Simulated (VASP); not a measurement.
# Fe2Ni (Immm) in VASP: single point with PBE

Aim: the single point of Fe2Ni with PBE.

Program: VASP 6.6.1. These are calculated values, not measurements. Logs are shortened: lines on timing, memory, paths and dates and some standing lists are left out, and cuts for length are marked.

## Step 1: The cell of the first run

The structure is orthorhombic, space group Immm (No. 71). Conventional cell: a = 2.975 Å, b = 4.976 Å, c = 5.018 Å, α = 90.00°, β = 90.00°, γ = 90.00°. Fe (site symmetry m2m) has 4 Ni at 2.08 to 2.72 Å and 8 Fe at 2.08 to 2.97 Å within 3.0 Å. Within 2.8 Å of Ni (site symmetry mmm) lie 8 Fe at 2.08 to 2.72 Å.

The cell was built from a structure type or drawn by symmetry, and may not be a known phase.

## Step 2: Single point, PBE, collinear spin, ferromagnetic start

The input, INCAR:

```
  ALGO = Fast
  EDIFF = 1E-6
  ENCUT = 520
  GGA = PE
  ISIF = 2
  ISMEAR = 0
  ISPIN = 2
  LASPH = True
  LCHARG = False
  LMAXMIX = 4
  LORBIT = 11
  LREAL = False
  LWAVE = False
  MAGMOM = 4 4 2
  NBANDS = 24
  NELM = 150
  PREC = Accurate
  SIGMA = 0.1
```

The input, KPOINTS:

```
k-points
0
Gamma
  6 6 6
```

The input, POSCAR:

```
Fe2Ni
1.0
   -1.4874337100      2.4881119400      2.5092253600
    1.4874337100     -2.4881119400      2.5092253600
    1.4874337100      2.4881119400     -2.5092253600
Fe Ni
2 1
Direct
    0.2911019400      0.5000000000      0.7911019400
    0.7088980600      0.5000000000      0.2088980600
    0.0000000000      0.0000000000      0.0000000000
```

Potentials or basis: VASP PAW PBE potentials, release 64 (Fe, Ni).

On the command line:

```console
> cat potpaw_PBE.64/Fe/POTCAR potpaw_PBE.64/Ni/POTCAR > POTCAR
> mpirun -np 1 vasp_std > vasp.out
```

OUTCAR:

```text
EDIFF = 1E-6
   ENCUT = 520
   GGA = PE
   ISIF = 2
   ISMEAR = 0
   ISPIN = 2
   LASPH = True
   LORBIT = 11
   LREAL = False
   NELM = 150
   PREC = Accurate

 ion  position               nearest neighbor table
   1  0.291  0.500  0.791-   3 2.08   3 2.08   2 2.08   3 2.72   3 2.72   2 2.90   2 2.95   2 2.95
                             2 2.95   2 2.95
   2  0.709  0.500  0.209-   3 2.08   3 2.08   1 2.08   3 2.72   3 2.72   1 2.90   1 2.95   1 2.95
                             1 2.95   1 2.95
   3  0.000  0.000  0.000-   1 2.08   2 2.08   1 2.08   2 2.08   2 2.72   1 2.72   1 2.72   2 2.72

  LATTYP: Found a body centered orthorhombic cell.
 ALAT       =     2.9748674200
 B/A-ratio  =     1.6727548416
 C/A-ratio  =     1.6869493700

  Lattice vectors:

 A1 = (  -1.4874337100,   2.4881119400,   2.5092253600)
 A2 = (   1.4874337100,  -2.4881119400,   2.5092253600)
 A3 = (   1.4874337100,   2.4881119400,  -2.5092253600)

Analysis of symmetry for initial positions (statically):
=====================================================================
 Subroutine PRICEL returns:
 Original cell was already a primitive cell.

 Routine SETGRP: Setting up the symmetry group for a
 body centered orthorhombic supercell.

 Subroutine GETGRP returns: Found  8 space group operations
 (whereof  8 operations were pure point group operations)
 out of a pool of  8 trial point group operations.

The static configuration has the point symmetry D_2h.

Analysis of symmetry for dynamics (positions and initial velocities):
=====================================================================
 Subroutine PRICEL returns:
 Original cell was already a primitive cell.

 Routine SETGRP: Setting up the symmetry group for a
 body centered orthorhombic supercell.

 Subroutine GETGRP returns: Found  8 space group operations
 (whereof  8 operations were pure point group operations)
 out of a pool of  8 trial point group operations.

The dynamic configuration has the point symmetry D_2h.

Analysis of structural, dynamic, and magnetic symmetry:
=====================================================================
 Subroutine PRICEL returns:
 Original cell was already a primitive cell.

 Routine SETGRP: Setting up the symmetry group for a
 body centered orthorhombic supercell.

 Subroutine GETGRP returns: Found  8 space group operations
 (whereof  8 operations were pure point group operations)
 out of a pool of  8 trial point group operations.

The overall configuration has the point symmetry D_2h.

 Subroutine INISYM returns: Found  8 space group operations
 (whereof  8 operations are pure point group operations),
 and found     1 'primitive' translations

----------------------------------------------------------------------------------------

                                     Primitive cell

  volume of cell :      37.1456

  direct lattice vectors                    reciprocal lattice vectors
    -1.487433710  2.488111940  2.509225360     0.000000000  0.200955589  0.199264685
     1.487433710 -2.488111940  2.509225360     0.336149434  0.000000000  0.199264685
     1.487433710  2.488111940 -2.509225360     0.336149434  0.200955589  0.000000000

  length of vectors
     3.833976001  3.833976001  3.833976001     0.283000995  0.390772129  0.391637065

  position of ions in fractional coordinates (direct lattice)
     0.291101940  0.500000000  0.791101940
     0.708898060  0.500000000  0.208898060
     0.000000000  0.000000000  0.000000000

  ion indices of the primitive-cell ions
   primitive index   ion index
                 1           1
                 2           2
                 3           3

----------------------------------------------------------------------------------------

 KPOINTS: k-points

Automatic generation of k-mesh.
 Grid dimensions read from file:
 generate k-points for:    6    6    6

 Generating k-lattice:

  Cartesian coordinates                     Fractional coordinates (reciprocal lattice)
     0.000000000  0.033492598  0.033210781     0.166666667  0.000000000 -0.000000000
     0.056024906  0.000000000  0.033210781     0.000000000  0.166666667 -0.000000000
     0.056024906  0.033492598  0.000000000    -0.000000000  0.000000000  0.166666667

  Length of vectors
     0.047166833  0.065128688  0.065272844

  Shift w.r.t. Gamma in fractional coordinates (k-lattice)
     0.000000000  0.000000000  0.000000000

 Subroutine IBZKPT returns following result:
 ===========================================

 Found     46 irreducible k-points:

 Following reciprocal coordinates:
            Coordinates               Weight
  0.000000  0.000000  0.000000      1.000000
  0.166667 -0.000000  0.000000      4.000000
  0.333333 -0.000000  0.000000      4.000000
  0.500000 -0.000000  0.000000      2.000000
  0.000000  0.166667  0.000000      4.000000
  0.166667  0.166667  0.000000      8.000000
[... 16 lines left out ...]
 -0.166667  0.166667  0.166667      2.000000
  0.166667  0.333333  0.166667      4.000000
 [... further k-points ...]
   k-points           NKPTS =     46   k-points in BZ     NKDIM =     46   number of bands    NBANDS=     24
   number of dos      NEDOS =    301   number of ions     NIONS =      3
   total plane-waves  NPLWV =  27000
   dimension x,y,z NGX =    30 NGY =   30 NGZ =   30
   dimension x,y,z NGXF=    60 NGYF=   60 NGZF=   60
   ions per type =               2   1
   NGX,Y,Z   is equivalent  to a cutoff of  13.01, 13.01, 13.01 a.u.
   NGXF,Y,Z  is equivalent  to a cutoff of  26.02, 26.02, 26.02 a.u.
 SYSTEM =  unknown system
   PREC   = accura    normal or accurate (medium, high low for compatibility)
   ISTART =      0    job   : 0-new  1-cont  2-samecut
   ICHARG =      2    charge: 1-file 2-atom 10-const
   ISPIN  =      2    spin polarized calculation?
   LNONCOLLINEAR =      F non collinear calculations
   LSORBIT =      F    spin-orbit coupling
   LASPH  =      T    aspherical Exc in radial PAW
   ENCUT  =  520.0 eV  38.22 Ry    6.18 a.u.   7.13  7.13  7.13*2*pi/ulx,y,z
   NELM   =    150;   NELMIN=  2; NELMDL= -5     # of ELM steps
   EDIFF  = 0.1E-05   stopping-criterion for ELM
   LREAL  =      F    real-space projection
   EDIFFG = 0.1E-04   stopping-criterion for IOM
   NSW    =      0    number of steps for IOM
   IBRION =     -1    ionic relax: 0-MD 1-quasi-New 2-CG
   NFREE  =      0    steps in history (QN), initial steepest desc. (CG)
   ISIF   =      2    stress and relaxation
   ISYM   =      2    0-nonsym 1-usesym 2-fastsym
   POTIM  = 0.5000    time-step for ionic-motion
   TEBEG  =    0.0;   TEEND  =   0.0 temperature during run
   PSTRESS=    0.0 pullay stress
   NELECT =      26.0000    total number of electrons
   NUPDOWN=      -1.0000    fix difference up-down
   EMIN   =  10.00;   EMAX   =-10.00  energy-range for DOS
   EFERMI =   0.00;   METHOD = LEGACY
   ISMEAR =     0;   SIGMA  =   0.10  broadening in eV -4-tet -1-fermi 0-gaus
   EFERMI_NEDOS =   21; number of points for ismear=-14 and -15
   IALGO  =     68    algorithm
   IMIX   =      4    mixing-type and parameters
     AMIX     =   0.40;   BMIX     =  1.00
     AMIX_MAG =   1.60;   BMIX_MAG =  1.00
  volume/ion in A,a.u.               =      12.38        83.56
  Fermi-wavevector in a.u.,A,eV,Ry     =   1.453551  2.746813 28.746524  2.112810
  Thomas-Fermi vector in A             =   2.570804
   LORBIT       =     11    0 simple, 1 ext, 2 COOP (PROOUT), +10 PAW based schemes
   GGA     = PE    functional components
   LHFCALC =     F    Hartree Fock is set to
   AEXX    =    0.0000 exact exchange contribution
   IVDW    =     0    specifies the selected vdW correction
   LEPSILON=     F    determine dielectric tensor
   LRPA    =     F    only Hartree local field effects (RPA)
 spin polarized calculation
 RMM-DIIS sequential band-by-band and
 Gauss-broadening in eV      SIGMA  =   0.10
  energy-cutoff  :      520.00
  volume of cell :       37.15
 maximum number of plane-waves:      1026
 NGX is ok and might be reduce to    30
   NGX = 15   NGY = 15   NGZ = 15

 number of electron      26.0000000 magnetization      10.0000000

 number of electron      25.9999990 magnetization       5.6495025

 Free energy of the ion-electron system (eV)
  ---------------------------------------------------
  ext. energy  EPLUGINS =         0.00000000
  ---------------------------------------------------
  free energy    TOTEN  =       -18.59325920 eV

  energy without entropy =      -18.58045034  energy(sigma->0) =      -18.58685477

 E-fermi :   6.3457     XC(G=0): -12.4054

 val. band max:        6.3326480764   @ k =   0.5000  -0.1667   0.1667
 cond. band min:       6.3614384196   @ k =   0.5000  -0.0000   0.0000
 fundamental gap:      0.0287903432
 Fermi energy:         6.3456680815

 spin component 1

 k-point     1 :       0.0000    0.0000    0.0000
  band No.  band energies     occupation
      1      -2.0281      1.00000
      2       0.6973      1.00000
      3       1.8206      1.00000
      4       1.8221      1.00000
      5       2.1385      1.00000
      6       2.3933      1.00000
[... 16 lines left out ...]
     23      21.4567      0.00000
     24      22.2876      0.00000

 k-point     2 :       0.1667   -0.0000    0.0000
  band No.  band energies     occupation
      1      -1.6723      1.00000
      2       0.7807      1.00000
      3       1.6865      1.00000
      4       1.8814      1.00000
      5       2.2253      1.00000
      6       2.4559      1.00000
[... 16 lines left out ...]
     23      20.9384      0.00000
     24      21.1822      0.00000

 k-point     3 :       0.3333   -0.0000    0.0000
  band No.  band energies     occupation
      1      -0.6749      1.00000
      2       0.9822      1.00000
      3       1.4933      1.00000
      4       1.9851      1.00000
      5       2.1507      1.00000
      6       2.3390      1.00000
[... 16 lines left out ...]
     23      20.2308      0.00000
     24      21.3670      0.00000
[... 514 lines left out ...]
 k-point    23 :      -0.1667    0.1667    0.1667
  band No.  band energies     occupation
      1      -0.1415      1.00000
      2       1.4255      1.00000
      3       1.7359      1.00000
      4       2.0804      1.00000
      5       2.1931      1.00000
      6       2.2035      1.00000
[... 16 lines left out ...]
     23      16.6781      0.00000
     24      17.0451      0.00000

 k-point    24 :       0.1667    0.3333    0.1667
  band No.  band energies     occupation
      1       1.4439      1.00000
      2       1.6326      1.00000
      3       1.9537      1.00000
      4       2.1864      1.00000
      5       2.5285      1.00000
      6       2.6183      1.00000
[... 16 lines left out ...]
     23      20.0784      0.00000
     24      20.1306      0.00000

 [... further k-points ...]

 spin component 2

 k-point     1 :       0.0000    0.0000    0.0000
  band No.  band energies     occupation
      1      -1.8008      1.00000
      2       1.8252      1.00000
      3       2.7134      1.00000
      4       3.3219      1.00000
      5       3.3594      1.00000
      6       3.5697      1.00000
[... 16 lines left out ...]
     23      22.0490      0.00000
     24      23.0068      0.00000

 k-point     2 :       0.1667   -0.0000    0.0000
  band No.  band energies     occupation
      1      -1.4434      1.00000
      2       1.8835      1.00000
      3       2.6329      1.00000
      4       3.2318      1.00000
      5       3.3287      1.00000
      6       3.7243      1.00000
[... 16 lines left out ...]
     23      21.3488      0.00000
     24      21.8426      0.00000

 k-point     3 :       0.3333   -0.0000    0.0000
  band No.  band energies     occupation
      1      -0.4311      1.00000
      2       1.9944      1.00000
      3       2.4998      1.00000
      4       2.8040      1.00000
      5       3.2531      1.00000
      6       3.6704      1.00000
[... 16 lines left out ...]
     23      20.8867      0.00000
     24      21.8179      0.00000
[... 514 lines left out ...]
 k-point    23 :      -0.1667    0.1667    0.1667
  band No.  band energies     occupation
      1       0.1345      1.00000
      2       2.7888      1.00000
      3       2.9692      1.00000
      4       2.9883      1.00000
      5       3.3290      1.00000
      6       3.3309      1.00000
[... 16 lines left out ...]
     23      17.2265      0.00000
     24      18.0019      0.00000

 k-point    24 :       0.1667    0.3333    0.1667
  band No.  band energies     occupation
      1       2.6313      1.00000
      2       2.6364      1.00000
      3       2.8031      1.00000
      4       3.0747      1.00000
      5       3.7072      1.00000
      6       3.9933      1.00000
[... 16 lines left out ...]
     23      20.7478      0.00000
     24      20.8052      0.00000

 [... further k-points ...]
[... 5 lines left out ...]
  --------------------------------------------------------------------------------------
  -------------------------------------------------------------------------------------
  Total        9.9987173     15.4925829     -5.7196602      0.0000000      0.0000000      0.0000000
  in kB      431.2684387    668.2319170   -246.7025381      0.0000000      0.0000000      0.0000000
  external PRESSURE =     284.2659392 kB  Pullay stress =       0.0000000 kB

 VOLUME and BASIS-vectors are now :
 -----------------------------------------------------------------------------
  energy-cutoff  :      520.00
  volume of cell :       37.15
      direct lattice vectors                 reciprocal lattice vectors
    -1.487433710  2.488111940  2.509225360     0.000000000  0.200955589  0.199264685
     1.487433710 -2.488111940  2.509225360     0.336149434  0.000000000  0.199264685
     1.487433710  2.488111940 -2.509225360     0.336149434  0.200955589  0.000000000

 POSITION                                       TOTAL-FORCE (eV/Angst)
 -----------------------------------------------------------------------------------
      1.48743      1.44859      0.00000         0.000000      1.851375     -0.000000
     -0.00000      1.03952      2.50923         0.000000     -1.851375      0.000000
      0.00000      0.00000      0.00000         0.000000      0.000000      0.000000
 -----------------------------------------------------------------------------------
    total drift:                               -0.000000     -0.000000      0.000000

  FREE ENERGIE OF THE ION-ELECTRON SYSTEM (eV)
  ---------------------------------------------------
  free  energy   TOTEN  =       -18.5932591967 eV

  energy  without entropy=      -18.5804503355  energy(sigma->0) =      -18.58685477

 total charge

# of ion       s       p       d       tot
------------------------------------------
    1        0.502   0.465   6.367   7.333
    2        0.502   0.465   6.367   7.333
    3        0.657   0.634   8.440   9.731
--------------------------------------------------
tot          1.660   1.564  21.173  24.397

 magnetization (x)

# of ion       s       p       d       tot
------------------------------------------
    1        0.005  -0.012   2.438   2.431
    2        0.005  -0.012   2.438   2.431
    3       -0.022  -0.037   0.767   0.707
--------------------------------------------------
tot         -0.011  -0.061   5.642   5.569
```

It took 65 s on 1 thread of Intel Xeon 6975P-C (Granite Rapids), shared host; peak memory 0.22 GiB.

Results:

| Property | Result |
| --- | --- |
| Free energy | -18.5933 eV |
| Pressure | 28.4 GPa |
| Largest force | 1.851 eV/Å |
| Net moment | 5.65 μB per cell |
| Site moments | Fe +2.43; Ni +0.71 μB |
| Valence electrons inside the program's atomic spheres | Fe 7.33; Ni 9.73 |

Forces in eV/Å, atoms in the order of the input:
```
Fe   0.000  1.851  0.000
Fe   0.000 -1.851  0.000
Ni   0.000  0.000  0.000
```

Caveat: the k points lie up to 0.41 Å⁻¹ apart; forces of over 1 eV/Å act on the atoms, so gaps and moduli don't describe the material at rest.
